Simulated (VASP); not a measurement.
Write the native input for VASP 6.6.1 that does the following.

```yaml
Task: single point
Functional: LDA
Potentials_or_basis: VASP PAW LDA potentials, release 64 (I, Ag)
Cutoff: 500 eV
k_mesh: 7 × 7 × 7
Occupations: fermi-dirac, width 0.05 eV
Spin: no spin polarisation
Dipole_correction: no
Further_INCAR_settings: ALGO = Normal; EDIFF = 1e-06; NBANDS = 16
```

The structure of AgI lies in POSCAR:

```
AgI
1.0
    0.0000000000      3.2147778690      3.2147778690
    3.2147778690      0.0000000000      3.2147778690
    3.2147778690      3.2147778690      0.0000000000
I Ag
1 1
Direct
    0.7500000000      0.7500000000      0.7500000000
    0.0000000000      0.0000000000      0.0000000000
```

One way to write it, as run:

INCAR

```
SYSTEM = AgI
PREC = Accurate
ENCUT = 500
EDIFF = 1E-6
ISMEAR = -1
SIGMA = 0.05
LREAL = .False.
LASPH = .True.
NELM = 120
ALGO = Normal
ISIF = 2
LWAVE = .False.
LCHARG = .True.
LELF = .True.
LVHAR = .True.
NBANDS = 16
GGA_COMPAT = .False.
```

KPOINTS

```
regular mesh
0
Gamma
  7 7 7
  0 0 0
```

Potentials or basis: VASP PAW LDA potentials, release 64 (I, Ag).

Run with:

```bash
$ cat potpaw_LDA.64/I/POTCAR potpaw_LDA.64/Ag/POTCAR > POTCAR
$ mpirun -np 1 vasp_std > vasp.out
```

It gave:

```
Pressure               : -1.4 GPa
Band gap on the k mesh : 1.09 eV, direct
```

Caveat: spin-orbit coupling is left out, which moves the levels of the heavy elements.

It took 21 s on 1 thread of Intel(R) Xeon(R) Platinum 8375C CPU @ 2.90GHz (Ice Lake), on a shared host, peak memory 0.18 GiB.
